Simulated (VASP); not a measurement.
# Fe (Fd-3m) in VASP: notebook, part 2 of 2

VASP 6.6.1. Earlier steps stand in the parts before.

**4. Single point, r2SCAN**

This run uses another cell than the first one, of 13.93 Å³/atom, 0.926 times its volume.

POSCAR

```
Fe
1.0
    0.0000000000      2.4059651392      2.4059651392
    2.4059651392      0.0000000000      2.4059651392
    2.4059651392      2.4059651392      0.0000000000
Fe
2
Direct
    0.1250000000      0.1250000000      0.1250000000
    0.8750000000      0.8750000000      0.8750000000
```

INCAR.step1

```
SYSTEM = Fe
PREC     = Accurate       ! precision mode
ENCUT    = 520            ! plane-wave cutoff, eV
ISMEAR   = -1             ! smearing method
SIGMA    = 0.1            ! smearing width, eV
LREAL    = .FALSE.        ! projectors in reciprocal space
LASPH    = .TRUE.         ! aspherical terms in the spheres
NELM     = 80             ! most SCF steps
NBANDS   = 15             ! bands
GGA      = PE             ! functional
ALGO     = Normal         ! electronic algorithm
EDIFF    = 1E-4           ! SCF threshold, eV
LWAVE    = .TRUE.         ! write WAVECAR
LCHARG   = .FALSE.        ! write CHGCAR
```

INCAR.step2

```
SYSTEM = Fe
PREC     = Accurate       ! precision mode
ENCUT    = 520            ! plane-wave cutoff, eV
EDIFF    = 1E-6           ! SCF threshold, eV
ISMEAR   = -1             ! smearing method
SIGMA    = 0.1            ! smearing width, eV
LREAL    = .FALSE.        ! projectors in reciprocal space
LASPH    = .TRUE.         ! aspherical terms in the spheres
NELM     = 80             ! most SCF steps
ALGO     = Normal         ! electronic algorithm
ISIF     = 2              ! what is computed and relaxed
LWAVE    = .FALSE.        ! write WAVECAR
LCHARG   = .TRUE.         ! write CHGCAR
METAGGA  = R2SCAN         ! meta-GGA
LMIXTAU  = .TRUE.       
LELF     = .TRUE.         ! ELF
LVHAR    = .TRUE.       
NBANDS   = 15             ! bands
ISTART   = 1
```

KPOINTS

```
Automatic mesh
0
G
  18 18 18
  0 0 0
```

Potentials or basis: VASP PAW PBE potentials, release 64 (Fe).

Run with:

```sh
cat potpaw_PBE.64/Fe/POTCAR > POTCAR
cp INCAR.step1 INCAR
mpirun -np 1 vasp_std > vasp.out
cp INCAR.step2 INCAR
mpirun -np 1 vasp_std > vasp.out
```

OUTCAR:

```text
SYSTEM = Fe
   PREC = Accurate
   ENCUT = 520
   EDIFF = 1E-6
   ISMEAR = -1
   LREAL = .FALSE.
   LASPH = .TRUE.
   NELM = 80
   ISIF = 2
   METAGGA = R2SCAN
   ISTART = 1

 ion  position               nearest neighbor table
   1  0.125  0.125  0.125-   2 2.08   2 2.08   2 2.08   2 2.08
   2  0.875  0.875  0.875-   1 2.08   1 2.08   1 2.08   1 2.08

  LATTYP: Found a face centered cubic cell.
 ALAT       =     4.8119302784

  Lattice vectors:

 A1 = (   0.0000000000,   2.4059651392,   2.4059651392)
 A2 = (   2.4059651392,   0.0000000000,   2.4059651392)
 A3 = (   2.4059651392,   2.4059651392,   0.0000000000)

Analysis of symmetry for initial positions (statically):
=====================================================================
 Subroutine PRICEL returns:
 Original cell was already a primitive cell.

 Routine SETGRP: Setting up the symmetry group for a
 face centered cubic supercell.

 Subroutine GETGRP returns: Found 48 space group operations
 (whereof 12 operations were pure point group operations)
 out of a pool of 48 trial point group operations.

The static configuration has the point symmetry D_3d.
 The point group associated with its full space group is O_h .

Analysis of symmetry for dynamics (positions and initial velocities):
=====================================================================
 Subroutine PRICEL returns:
 Original cell was already a primitive cell.

 Routine SETGRP: Setting up the symmetry group for a
 face centered cubic supercell.

 Subroutine GETGRP returns: Found 48 space group operations
 (whereof 12 operations were pure point group operations)
 out of a pool of 48 trial point group operations.

The dynamic configuration has the point symmetry D_3d.
 The point group associated with its full space group is O_h .

 Subroutine INISYM returns: Found 48 space group operations
 (whereof 12 operations are pure point group operations),
 and found     1 'primitive' translations

----------------------------------------------------------------------------------------

                                     Primitive cell

  volume of cell :      27.8547

  direct lattice vectors                    reciprocal lattice vectors
     0.000000000  2.405965139  2.405965139    -0.207816810  0.207816810  0.207816810
     2.405965139  0.000000000  2.405965139     0.207816810 -0.207816810  0.207816810
     2.405965139  2.405965139  0.000000000     0.207816810  0.207816810 -0.207816810

  length of vectors
     3.402548530  3.402548530  3.402548530     0.359949273  0.359949273  0.359949273

  position of ions in fractional coordinates (direct lattice)
     0.125000000  0.125000000  0.125000000
     0.875000000  0.875000000  0.875000000

  ion indices of the primitive-cell ions
   primitive index   ion index
                 1           1
                 2           2

----------------------------------------------------------------------------------------

 KPOINTS: Automatic mesh

Automatic generation of k-mesh.
 Grid dimensions read from file:
 generate k-points for:   18   18   18

 Generating k-lattice:

[... 42 lines left out ...]
 [... further k-points ...]
   k-points           NKPTS =    195   k-points in BZ     NKDIM =    195   number of bands    NBANDS=     15
   number of dos      NEDOS =    301   number of ions     NIONS =      2
   total plane-waves  NPLWV =  21952
   dimension x,y,z NGX =    28 NGY =   28 NGZ =   28
   dimension x,y,z NGXF=    56 NGYF=   56 NGZF=   56
   ions per type =               2
   NGX,Y,Z   is equivalent  to a cutoff of  13.68, 13.68, 13.68 a.u.
   NGXF,Y,Z  is equivalent  to a cutoff of  27.36, 27.36, 27.36 a.u.
 SYSTEM =  Fe
   PREC   = accura    normal or accurate (medium, high low for compatibility)
   ISTART =      1    job   : 0-new  1-cont  2-samecut
   ICHARG =      0    charge: 1-file 2-atom 10-const
   ISPIN  =      1    spin polarized calculation?
   LNONCOLLINEAR =      F non collinear calculations
   LSORBIT =      F    spin-orbit coupling
   LASPH  =      T    aspherical Exc in radial PAW
   ENCUT  =  520.0 eV  38.22 Ry    6.18 a.u.   6.33  6.33  6.33*2*pi/ulx,y,z
   NELM   =     80;   NELMIN=  2; NELMDL=  0     # of ELM steps
   EDIFF  = 0.1E-05   stopping-criterion for ELM
   LREAL  =      F    real-space projection
   EDIFFG = 0.1E-04   stopping-criterion for IOM
   NSW    =      0    number of steps for IOM
   IBRION =     -1    ionic relax: 0-MD 1-quasi-New 2-CG
   NFREE  =      0    steps in history (QN), initial steepest desc. (CG)
   ISIF   =      2    stress and relaxation
   ISYM   =      2    0-nonsym 1-usesym 2-fastsym
   POTIM  = 0.5000    time-step for ionic-motion
   TEBEG  =    0.0;   TEEND  =   0.0 temperature during run
   PSTRESS=    0.0 pullay stress
   NELECT =      16.0000    total number of electrons
   NUPDOWN=      -1.0000    fix difference up-down
   EMIN   =  10.00;   EMAX   =-10.00  energy-range for DOS
   EFERMI =   0.00;   METHOD = LEGACY
   ISMEAR =    -1;   SIGMA  =   0.10  broadening in eV -4-tet -1-fermi 0-gaus
   EFERMI_NEDOS =   21; number of points for ismear=-14 and -15
   IALGO  =     38    algorithm
   IMIX   =      4    mixing-type and parameters
     AMIX     =   0.40;   BMIX     =  1.00
     AMIX_MAG =   1.60;   BMIX_MAG =  1.00
  volume/ion in A,a.u.               =      13.93        93.99
  Fermi-wavevector in a.u.,A,eV,Ry     =   1.360866  2.571665 25.197410  1.851957
  Thomas-Fermi vector in A             =   2.487492
   LORBIT       =      0    0 simple, 1 ext, 2 COOP (PROOUT), +10 PAW based schemes
   METAGGA = R2SCAN    functional components
   LHFCALC =     F    Hartree Fock is set to
   AEXX    =    0.0000 exact exchange contribution
   IVDW    =     0    specifies the selected vdW correction
   LEPSILON=     F    determine dielectric tensor
   LRPA    =     F    only Hartree local field effects (RPA)
 non-spin polarized calculation
  energy-cutoff  :      520.00
  volume of cell :       27.85
 maximum number of plane-waves:       766
 NGX is ok and might be reduce to    28
   NGX = 13   NGY = 13   NGZ = 13

 number of electron      16.0000007 magnetization

 Free energy of the ion-electron system (eV)
  ---------------------------------------------------
  ext. energy  EPLUGINS =         0.00000000
  ---------------------------------------------------
  free energy    TOTEN  =       -25.08571176 eV

  energy without entropy =      -25.00875064  energy(sigma->0) =      -25.04723120

 E-fermi :   3.8482     XC(G=0): -12.5237

 val. band max:        3.8462300939   @ k =   0.4444   0.2778   0.0000
 cond. band min:       3.8481718623   @ k =   0.4444   0.0556   0.0000
 fundamental gap:      0.0019417684
 Fermi energy:         3.8481607060

 k-point     1 :       0.0000    0.0000    0.0000
  band No.  band energies     occupation
      1      -3.2813      2.00000
      2       0.8272      2.00000
      3       0.8272      2.00000
      4       1.1135      2.00000
      5       1.1135      2.00000
      6       1.1135      2.00000
      7       3.4430      1.96582
      8       3.4430      1.96582
      9       3.4430      1.96582
     10       5.1880      0.00000
     11       5.1880      0.00000
     12      19.0605      0.00000
     13      19.0605      0.00000
     14      19.0606      0.00000
[... 401 lines left out ...]
      2       0.4909      2.00000
      3       0.7280      2.00000
      4       1.2342      2.00000
      5       1.4564      2.00000
      6       1.6627      2.00000
      7       2.7711      1.99996
      8       3.3477      1.98668
      9       3.6443      1.76966
     10       5.0310      0.00001
     11       5.2503      0.00000
     12      11.5483      0.00000
     13      15.2432      0.00000
     14      17.4125      0.00000
     15      18.5452      0.00000

 [... further k-points ...]

------------------------ aborting loop because EDIFF is reached ----------------------------------------

  FORCE on cell =-STRESS in cart. coord.  units (eV):
  Direction    XX          YY          ZZ          XY          YZ          ZX
  --------------------------------------------------------------------------------------
  -------------------------------------------------------------------------------------
  Total       -0.1674402     -0.1674402     -0.1674402     -0.0000000      0.0000000     -0.0000000
  in kB       -9.6310208     -9.6310208     -9.6310208     -0.0000000      0.0000000     -0.0000000
  external PRESSURE =      -9.6310208 kB  Pullay stress =       0.0000000 kB

 VOLUME and BASIS-vectors are now :
 -----------------------------------------------------------------------------
  energy-cutoff  :      520.00
  volume of cell :       27.85
      direct lattice vectors                 reciprocal lattice vectors
     0.000000000  2.405965139  2.405965139    -0.207816810  0.207816810  0.207816810
     2.405965139  0.000000000  2.405965139     0.207816810 -0.207816810  0.207816810
     2.405965139  2.405965139  0.000000000     0.207816810  0.207816810 -0.207816810

 POSITION                                       TOTAL-FORCE (eV/Angst)
 -----------------------------------------------------------------------------------
      0.60149      0.60149      0.60149        -0.000000     -0.000000      0.000000
      4.21044      4.21044      4.21044         0.000000      0.000000     -0.000000
 -----------------------------------------------------------------------------------
    total drift:                                0.000000     -0.000000     -0.000000

  FREE ENERGIE OF THE ION-ELECTRON SYSTEM (eV)
  ---------------------------------------------------
  free  energy   TOTEN  =       -25.0857117624 eV

  energy  without entropy=      -25.0087506431  energy(sigma->0) =      -25.04723120
```

It took 3.3 min on 1 thread of Intel Xeon 6975P-C (Granite Rapids), shared host; peak memory 0.21 GiB.

What came out:

| Quantity | Value |
| --- | --- |
| Free energy | -25.0857 eV |
| Pressure | -1.0 GPa |
| Band gap on the k mesh | zero (band 8 reaches 4.18 eV, above the bottom of band 9 at 3.42 eV) |

Levels at points of the mesh, in eV from the Fermi level:
| k point | band 4 | band 5 | band 6 | band 7 | band 8 | band 9 | band 10 | band 11 | band 12 | band 13 |
| --- | --- | --- | --- | --- | --- | --- | --- | --- | --- | --- |
| (0.00, 0.00, 0.00) | -2.73 | -2.73 | -2.73 | -0.41 | -0.41 | -0.41 | 1.34 | 1.34 | 15.21 | 15.21 |
| (0.50, 0.00, 0.00) | -2.86 | -2.74 | -2.74 | -1.23 | 0.17 | 0.17 | 1.08 | 1.08 | 2.73 | 11.53 |
| (0.50, 0.50, 0.00) | -2.65 | -1.53 | -1.53 | -0.81 | -0.81 | 1.30 | 1.30 | 3.00 | 3.00 | 5.76 |

Caveat: the PAW data sets were made with another functional, which shifts forces and pressure a little; the run has no spin polarisation.

**5. The runs side by side**

| cell | k mesh | gap on the mesh (eV) | pressure (GPa) |
| --- | --- | --- | --- |
| a = 3.491 Å, angles 60.0°, 2 atoms | 13 × 13 × 13 | none | -11.7 |
| a = 3.534 Å, angles 60.0°, 2 atoms | 13 × 13 × 13 | none | -15.6 |
| a = 3.403 Å, angles 60.0°, 2 atoms | 18 × 18 × 18 | none | -1.0 |

Alike in all rows: task single point; level r2SCAN; potentials or basis VASP PAW PBE potentials, release 64 (Fe); no spin polarisation; cutoff (eV) 520; smearing fermi-dirac 0.1 eV.

Caveats: the PAW data sets were made with another functional, which shifts forces and pressure a little; the run has no spin polarisation.

Absolute energies hang on the potentials; compare differences alone.
